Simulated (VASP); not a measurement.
# ZrS2 in VASP: single point with LDA

Aim: the single point of ZrS2 with LDA.

All numbers are computed with VASP 6.6.1; they aren't measurements. Logs are shortened: lines on timing, memory, paths and dates and some standing lists are left out, and cuts for length are marked.

### 1 The cell of the first run

The cell holds a slab with vacuum, 3 atoms: a = 3.586 Å, b = 3.586 Å, c = 23.780 Å, α = 90.00°, β = 90.00°, γ = 120.00°.

### 2 Single point, LDA

File INCAR:

```
PREC = Accurate
ENCUT = 400
EDIFF = 1E-6
ISMEAR = 0
SIGMA = 0.04
LREAL = False
LASPH = True
NELM = 120
ALGO = Normal
ISIF = 2
LWAVE = False
LCHARG = False
LDIPOL = True
IDIPOL = 3
DIPOL = 0.5 0.5 0.619
NBANDS = 19
GGA_COMPAT = False
NELMDL = -8
```

File KPOINTS:

```
regular mesh
0
Gamma
  12 12 1
```

File POSCAR:

```
ZrS2
1.0
    3.5855948570      0.0000000000      0.0000000000
   -1.7927974285      3.1052162339      0.0000000000
    0.0000000000      0.0000000000     23.7800000000
S Zr
2 1
Direct
    0.3333333333      0.6666666667      0.5576869664
    0.6666666667      0.3333333333      0.6799474469
    0.0000000000      0.0000000000      0.6189462693
```

Potentials or basis: VASP PAW LDA potentials, release 64 (S, Zr_sv).

On the command line:

```sh
cat potpaw_LDA.64/S/POTCAR potpaw_LDA.64/Zr_sv/POTCAR > POTCAR
mpirun -np 1 vasp_std > vasp.out
```

OUTCAR:

```text
PREC = Accurate
   ENCUT = 400
   EDIFF = 1E-6
   ISMEAR = 0
   LREAL = False
   LASPH = True
   NELM = 120
   ISIF = 2
   NELMDL = -8

 ion  position               nearest neighbor table
   1  0.333  0.667  0.558-   3 2.53   3 2.53   3 2.53
   2  0.667  0.333  0.680-   3 2.53   3 2.53   3 2.53
   3  0.000  0.000  0.619-   2 2.53   2 2.53   2 2.53   1 2.53   1 2.53   1 2.53

  LATTYP: Found a hexagonal cell.
 ALAT       =     3.5855948570
 C/A-ratio  =     6.6320934039

  Lattice vectors:

 A1 = (   3.5855948570,   0.0000000000,   0.0000000000)
 A2 = (  -1.7927974285,   3.1052162339,   0.0000000000)
 A3 = (   0.0000000000,   0.0000000000,  23.7800000000)

Analysis of symmetry for initial positions (statically):
=====================================================================
 Subroutine PRICEL returns:
 Original cell was already a primitive cell.

 Routine SETGRP: Setting up the symmetry group for a
 hexagonal supercell.

 Subroutine GETGRP returns: Found  6 space group operations
 (whereof  6 operations were pure point group operations)
 out of a pool of 24 trial point group operations.

The static configuration has the point symmetry C_3v.

Analysis of symmetry for dynamics (positions and initial velocities):
=====================================================================
 Subroutine PRICEL returns:
 Original cell was already a primitive cell.

 Routine SETGRP: Setting up the symmetry group for a
 hexagonal supercell.

 Subroutine GETGRP returns: Found  6 space group operations
 (whereof  6 operations were pure point group operations)
 out of a pool of 24 trial point group operations.

The dynamic configuration has the point symmetry C_3v.

 Subroutine INISYM returns: Found  6 space group operations
 (whereof  6 operations are pure point group operations),
 and found     1 'primitive' translations

----------------------------------------------------------------------------------------

                                     Primitive cell

  volume of cell :     264.7676

  direct lattice vectors                    reciprocal lattice vectors
     3.585594857  0.000000000  0.000000000     0.278893751  0.161019382  0.000000000
    -1.792797428  3.105216234  0.000000000     0.000000000  0.322038765  0.000000000
     0.000000000  0.000000000 23.780000000     0.000000000  0.000000000  0.042052145

  length of vectors
     3.585594857  3.585594857 23.780000000     0.322038765  0.322038765  0.042052145

  position of ions in fractional coordinates (direct lattice)
     0.333333333  0.666666667  0.557686966
     0.666666667  0.333333333  0.679947447
     0.000000000  0.000000000  0.618946269

  ion indices of the primitive-cell ions
   primitive index   ion index
                 1           1
                 2           2
                 3           3

----------------------------------------------------------------------------------------

 KPOINTS: regular mesh

Automatic generation of k-mesh.
 Grid dimensions read from file:
 generate k-points for:   12   12    1

 Generating k-lattice:

  Cartesian coordinates                     Fractional coordinates (reciprocal lattice)
     0.023241146  0.013418282  0.000000000     0.083333333  0.000000000  0.000000000
     0.000000000  0.026836564  0.000000000     0.000000000  0.083333333  0.000000000
     0.000000000  0.000000000  0.042052145     0.000000000  0.000000000  1.000000000

  Length of vectors
     0.026836564  0.026836564  0.042052145

  Shift w.r.t. Gamma in fractional coordinates (k-lattice)
     0.000000000  0.000000000  0.000000000

 Subroutine IBZKPT returns following result:
 ===========================================

 Found     19 irreducible k-points:

 Following reciprocal coordinates:
            Coordinates               Weight
  0.000000  0.000000  0.000000      1.000000
  0.083333  0.000000  0.000000      6.000000
  0.166667  0.000000  0.000000      6.000000
  0.250000  0.000000  0.000000      6.000000
  0.333333  0.000000  0.000000      6.000000
  0.416667  0.000000  0.000000      6.000000
[... 11 lines left out ...]
  0.333333  0.250000  0.000000     12.000000
  0.333333  0.333333  0.000000      2.000000
   k-points           NKPTS =     19   k-points in BZ     NKDIM =     19   number of bands    NBANDS=     19
   number of dos      NEDOS =    301   number of ions     NIONS =      3
   total plane-waves  NPLWV =  92160
   dimension x,y,z NGX =    24 NGY =   24 NGZ =  160
   dimension x,y,z NGXF=    48 NGYF=   48 NGZF=  320
   ions per type =               2   1
   NGX,Y,Z   is equivalent  to a cutoff of  11.13, 11.13, 11.19 a.u.
   NGXF,Y,Z  is equivalent  to a cutoff of  22.26, 22.26, 22.37 a.u.
 SYSTEM =  unknown system
   PREC   = accura    normal or accurate (medium, high low for compatibility)
   ISTART =      0    job   : 0-new  1-cont  2-samecut
   ICHARG =      2    charge: 1-file 2-atom 10-const
   ISPIN  =      1    spin polarized calculation?
   LNONCOLLINEAR =      F non collinear calculations
   LSORBIT =      F    spin-orbit coupling
   LASPH  =      T    aspherical Exc in radial PAW
   ENCUT  =  400.0 eV  29.40 Ry    5.42 a.u.   5.85  5.85 38.78*2*pi/ulx,y,z
   NELM   =    120;   NELMIN=  2; NELMDL= -8     # of ELM steps
   EDIFF  = 0.1E-05   stopping-criterion for ELM
   LREAL  =      F    real-space projection
   EDIFFG = 0.1E-04   stopping-criterion for IOM
   NSW    =      0    number of steps for IOM
   IBRION =     -1    ionic relax: 0-MD 1-quasi-New 2-CG
   NFREE  =      0    steps in history (QN), initial steepest desc. (CG)
   ISIF   =      2    stress and relaxation
   ISYM   =      2    0-nonsym 1-usesym 2-fastsym
   POTIM  = 0.5000    time-step for ionic-motion
   TEBEG  =    0.0;   TEEND  =   0.0 temperature during run
   PSTRESS=    0.0 pullay stress
   NELECT =      24.0000    total number of electrons
   NUPDOWN=      -1.0000    fix difference up-down
   EMIN   =  10.00;   EMAX   =-10.00  energy-range for DOS
   EFERMI =   0.00;   METHOD = LEGACY
   ISMEAR =     0;   SIGMA  =   0.04  broadening in eV -4-tet -1-fermi 0-gaus
   EFERMI_NEDOS =   21; number of points for ismear=-14 and -15
   IALGO  =     38    algorithm
   IMIX   =      4    mixing-type and parameters
     AMIX     =   0.40;   BMIX     =  1.00
     AMIX_MAG =   1.60;   BMIX_MAG =  1.00
  volume/ion in A,a.u.               =      88.26       595.58
  Fermi-wavevector in a.u.,A,eV,Ry     =   0.735400  1.389704  7.358209  0.540813
  Thomas-Fermi vector in A             =   1.828587
   LORBIT       =      0    0 simple, 1 ext, 2 COOP (PROOUT), +10 PAW based schemes
   GGA     = CA    functional components
   LHFCALC =     F    Hartree Fock is set to
   AEXX    =    0.0000 exact exchange contribution
   IVDW    =     0    specifies the selected vdW correction
   LEPSILON=     F    determine dielectric tensor
   LRPA    =     F    only Hartree local field effects (RPA)
 non-spin polarized calculation
 Gauss-broadening in eV      SIGMA  =   0.04
  energy-cutoff  :      400.00
  volume of cell :      264.77
 maximum number of plane-waves:      4848
 NGX is ok and might be reduce to    24
   NGX = 11   NGY = 11   NGZ = 77

 number of electron      23.9999999 magnetization

 dipolmoment           0.000000      0.000000     -0.001208 electrons x Angstroem

 Free energy of the ion-electron system (eV)
  ---------------------------------------------------
  ext. energy  EPLUGINS =         0.00000000
  ---------------------------------------------------
  free energy    TOTEN  =       -23.24605992 eV

  energy without entropy =      -23.24605992  energy(sigma->0) =      -23.24605992

 E-fermi :  -3.3832     XC(G=0):  -2.8984

 val. band max:       -3.6553078817   @ k =   0.0000   0.0000   0.0000
 cond. band min:      -2.7792834818   @ k =   0.5000   0.0000   0.0000
 fundamental gap:      0.8760244000
 Fermi energy:        -3.3831505731

 k-point     1 :       0.0000    0.0000    0.0000
  band No.  band energies     occupation
      1     -52.1298      2.00000
      2     -30.3978      2.00000
      3     -30.2078      2.00000
      4     -30.2078      2.00000
      5     -16.2750      2.00000
      6     -15.0277      2.00000
[... 11 lines left out ...]
     18       1.8729      0.00000
     19       2.3107      0.00000

 k-point     2 :       0.0833    0.0000    0.0000
  band No.  band energies     occupation
      1     -52.1279      2.00000
      2     -30.3925      2.00000
      3     -30.2317      2.00000
      4     -30.2128      2.00000
      5     -16.1945      2.00000
      6     -15.0389      2.00000
[... 11 lines left out ...]
     18       2.0990      0.00000
     19       2.5135      0.00000

 k-point     3 :       0.1667    0.0000    0.0000
  band No.  band energies     occupation
      1     -52.1229      2.00000
      2     -30.3783      2.00000
      3     -30.2962      2.00000
      4     -30.2266      2.00000
      5     -15.9710      2.00000
      6     -15.0675      2.00000
[... 11 lines left out ...]
     18       2.6123      0.00000
     19       2.9342      0.00000

 k-point     4 :       0.2500    0.0000    0.0000
  band No.  band energies     occupation
      1     -52.1161      2.00000
      2     -30.3851      2.00000
      3     -30.3565      2.00000
      4     -30.2454      2.00000
      5     -15.6650      2.00000
      6     -15.0904      2.00000
[... 297 lines left out ...]
     18       4.3836      0.00000
     19       4.4780      0.00000

 k-point    18 :       0.3333    0.2500    0.0000
  band No.  band energies     occupation
      1     -52.0999      2.00000
      2     -30.4882      2.00000
      3     -30.3874      2.00000
      4     -30.3112      2.00000
      5     -15.0902      2.00000
      6     -14.8970      2.00000
[... 11 lines left out ...]
     18       4.4724      0.00000
     19       4.7812      0.00000

 k-point    19 :       0.3333    0.3333    0.0000
  band No.  band energies     occupation
      1     -52.0990      2.00000
      2     -30.4452      2.00000
      3     -30.4444      2.00000
      4     -30.3088      2.00000
      5     -14.9820      2.00000
      6     -14.9607      2.00000
[... 11 lines left out ...]
     18       4.8781      0.00000
     19       5.3008      0.00000

------------------------ aborting loop because EDIFF is reached ----------------------------------------

 vacuum level on the upper side and lower side of the slab       (xc-potential included)        -0.018        -0.000

  FORCE on cell =-STRESS in cart. coord.  units (eV):
  Direction    XX          YY          ZZ          XY          YZ          ZX
  --------------------------------------------------------------------------------------
  -------------------------------------------------------------------------------------
  Total        0.3321604      0.3321604     -0.0884841      0.0000000      0.0000000     -0.0000000
  in kB        2.0099883      2.0099883     -0.5354404      0.0000000      0.0000000     -0.0000000
  external PRESSURE =       1.1615121 kB  Pullay stress =       0.0000000 kB

 VOLUME and BASIS-vectors are now :
 -----------------------------------------------------------------------------
  energy-cutoff  :      400.00
  volume of cell :      264.77
      direct lattice vectors                 reciprocal lattice vectors
     3.585594857  0.000000000  0.000000000     0.278893751  0.161019382  0.000000000
    -1.792797428  3.105216234  0.000000000     0.000000000  0.322038765  0.000000000
     0.000000000  0.000000000 23.780000000     0.000000000  0.000000000  0.042052145

 POSITION                                       TOTAL-FORCE (eV/Angst)
 -----------------------------------------------------------------------------------
     -0.00000      2.07014     13.26180        -0.000000      0.000000      0.041103
      1.79280      1.03507     16.16915         0.000000     -0.000000      0.010969
      0.00000      0.00000     14.71854         0.000000     -0.000000     -0.052073
 -----------------------------------------------------------------------------------
    total drift:                               -0.000000      0.000000      0.000055

  FREE ENERGIE OF THE ION-ELECTRON SYSTEM (eV)
  ---------------------------------------------------
  free  energy   TOTEN  =       -23.2460599250 eV

  energy  without entropy=      -23.2460599250  energy(sigma->0) =      -23.24605992

 vacuum level on the upper side and lower side of the slab         2.702         2.722
```

Wall time 64 s (1 thread of Intel Xeon Platinum 8375C at 2.90GHz (Ice Lake), shared host); peak memory 0.25 GiB.

What came out:

```
Free energy            : -23.2461 eV
Largest force          : 0.052 eV/Å
Band gap on the k mesh : 0.88 eV (least direct gap 1.55 eV)
```

Forces on the atoms (eV/Å):
```
S    0.000  0.000  0.041
S    0.000  0.000  0.011
Zr   0.000  0.000 -0.052
```

Levels at points of the mesh, in eV from the valence-band top:
```tsv
k point	band 10	band 11	band 12	band 13	band 14	band 15
(0.00, 0.00, 0.00)	-1.07	0.00	0.00	1.55	1.55	2.43
(0.50, 0.00, 0.00)	-2.53	-1.31	-0.95	0.88	3.49	3.87
```
